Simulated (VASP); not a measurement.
Set up this calculation in VASP 6.6.1, as the native input.

| Quantity | Value |
| --- | --- |
| Task | single point |
| Functional | PBE |
| Dispersion | D3(BJ) |
| Potentials or basis | VASP PAW PBE potentials, release 64 (C) |
| Cutoff | 520 eV |
| k mesh | 15 × 15 × 1 |
| Occupations | gaussian, width 0.05 eV |
| Spin | no spin polarisation |
| Dipole correction | yes |
| Further INCAR settings | ALGO = Normal; EDIFF = 1e-06; NBANDS = 11; NELMDL = -8 |

The structure of C lies in POSCAR:

```
C
1.0
    2.5795255400      0.0000000000      0.0000000000
   -1.2897627700      2.2339346500      0.0000000000
    0.0000000000      0.0000000000     18.3040001536
C
2
Direct
    0.3333333300      0.6666666700      0.5083041999
    0.6666666700      0.3333333300      0.4916958001
```

The input as run:

INCAR

```
SYSTEM = C
PREC = Accurate ; ENCUT = 520
EDIFF = 1E-6 ; ISMEAR = 0
SIGMA = 0.05 ; LREAL = .False.
LASPH = .True. ; NELM = 120
ALGO = Normal ; ISIF = 2
LWAVE = .False. ; LCHARG = .False.
LDIPOL = .True. ; IDIPOL = 3
DIPOL = 0.5 0.5 0.500 ; GGA = PE
IVDW = 12 ; NBANDS = 11
GGA_COMPAT = .False. ; NELMDL = -8
```

KPOINTS

```
regular mesh
0
Gamma
  15 15 1
  0 0 0
```

Potentials or basis: VASP PAW PBE potentials, release 64 (C).

The run is started by

```sh
$ cat potpaw_PBE.64/C/POTCAR > POTCAR
$ mpirun -np 1 vasp_std > vasp.out
```

It gave:

| Item | Value |
| --- | --- |
| Largest force | 4.968 eV/Å |
| Band gap on the k mesh | zero (filled and empty bands touch) |
| Dispersion energy per atom | -0.084 eV |

Run time: 39 s on 1 thread of Intel Xeon 8481C, with other jobs on the host, peak memory 0.22 GiB.
